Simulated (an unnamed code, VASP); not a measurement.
Pd: VASP beside the unnamed code

```xyz
2
Lattice="0.0000 2.7082 2.7082 2.7082 0.0000 2.7082 2.7082 2.7082 0.0000" Properties=species:S:1:pos:R:3 pbc="T T T"
Pd    0.6771    0.6771    0.6771
Pd    4.7394    4.7394    4.7394
```

Alike in both runs: task relaxation of cell and atoms; functional PBE; k mesh 10 × 10 × 10; occupations fermi-dirac, width 0.05 eV; collinear spin.

```csv
,VASP,unnamed code
version,VASP 6.6.1,unnamed code
potentials or method,"VASP PAW PBE potentials, release 64 (Pd)","plane waves (420 eV) with PAW, scalar-relativistic"
plane-wave cutoff (eV),600,420
valence electrons in the cell,20,36
```

|  | VASP | unnamed code | unnamed code less VASP |
| --- | --- | --- | --- |
| net moment per atom (μB) | 0.46 | 0.46 | -0.001 |
| size of the moment on the site where the two differ most (μB) | 0.46 | 0.45 | -0.002 |
| relaxed volume (Å³/atom) | 24.37 | 24.50 | +0.124 |
| relaxed length of the cell vector where the two differ most in proportion (Å) | 4.100 | 4.107 | +0.0069 |

Site moments also hang on the region over which each program counts them. VASP's potentials hold 20 valence electrons a cell and the unnamed code's 36, so a difference there can come from the potentials and not from the codes.

Noted on VASP's run: the volume moved by over 15 %.
